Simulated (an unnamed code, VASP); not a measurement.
# Zr in VASP and in the unnamed code

```
Zr
1.0
     0.00000    3.02706    3.02706
     3.02706    0.00000    3.02706
     3.02706    3.02706    0.00000
Zr
2
Direct
  0.12500 0.12500 0.12500
  0.87500 0.87500 0.87500
```

Alike in both runs: functional LDA; k mesh 9 × 9 × 9; occupations fermi-dirac, width 0.1 eV; no spin polarisation.

The unnamed code relaxed the structure, and its values are those at the end. VASP's run is a single point on that final structure, the one shown.

```csv
,VASP,unnamed code
version,VASP 6.6.1,unnamed code
potentials or method,"VASP PAW LDA potentials, release 64 (Zr_sv), cutoff 520 eV","plane waves (420 eV) with PAW, scalar-relativistic"
valence electrons in the cell,24,24
```

VASP gave:

```
pressure (GPa) : 0.1
```

Task: What did the unnamed code give for the same quantities?

Result: Pressure (GPa): 0.0.

LDA's correlation is that of Perdew and Zunger in VASP and of Perdew and Wang (1992) in the unnamed code.
